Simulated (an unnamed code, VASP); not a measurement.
# Si3N4: VASP beside the unnamed code

```
Si N
1.0
     7.60930    0.00000    0.00000
    -3.80465    6.58985    0.00000
     0.00000    0.00000    2.90790
Si N
6 8
Direct
  0.17391 0.76777 0.25000
  0.40614 0.17391 0.75000
  0.23223 0.40614 0.25000
  0.82609 0.23223 0.75000
  0.59386 0.82609 0.25000
  0.76777 0.59386 0.75000
  0.33333 0.66667 0.25000
  0.66667 0.33333 0.75000
  0.32978 0.02978 0.25000
  0.30000 0.32978 0.75000
  0.97022 0.30000 0.25000
  0.67022 0.97022 0.75000
  0.70000 0.67022 0.25000
  0.02978 0.70000 0.75000
```

Alike in both runs: functional PBE; k mesh 4 × 4 × 10; occupations fermi-dirac, width 0.02 eV; no spin polarisation.

The unnamed code relaxed the structure, and its values are those at the end. VASP's run is a single point on that final structure, the one shown.

|  | VASP | unnamed code |
| --- | --- | --- |
| version | VASP 6.6.1 | unnamed code |
| potentials or method | VASP PAW PBE potentials, release 64 (Si, N) | plane-wave PAW, scalar-relativistic |
| plane-wave cutoff (eV) | 520 | 420 |
| valence electrons in the cell | 64 | 64 |

```csv
,VASP,unnamed code,unnamed code less VASP
gap on the k mesh at the Fermi level (eV),4.32,4.33,+0.012
pressure (GPa),4.7,5.0,+0.29
rms of the force components (eV/Å),0.005,0.004,-0.0007
```

The unnamed code's warnings: stress scf threshold loose.

Time and hardware:

|  | VASP | unnamed code |
| --- | --- | --- |
| wall time | not given | 65 s |
| run on | 1 core | 1 thread |
| processor | Intel Xeon 6975P-C (Granite Rapids) | Intel Xeon Platinum 8375C (Ice Lake) |
| launch command | `mpirun -np 1 vasp_std > vasp.out` | `dft run input.yaml --threads 1 --pin off --max-ram 2560MiB --backend cpu --events-out ev --progress --plain --runs-dir out` |

Each run was timed once on a host shared with other jobs, which can slow it. The unnamed code's time covers its whole relaxation, of 6 steps. The unnamed code was a development build. These times show the scale of the cost.
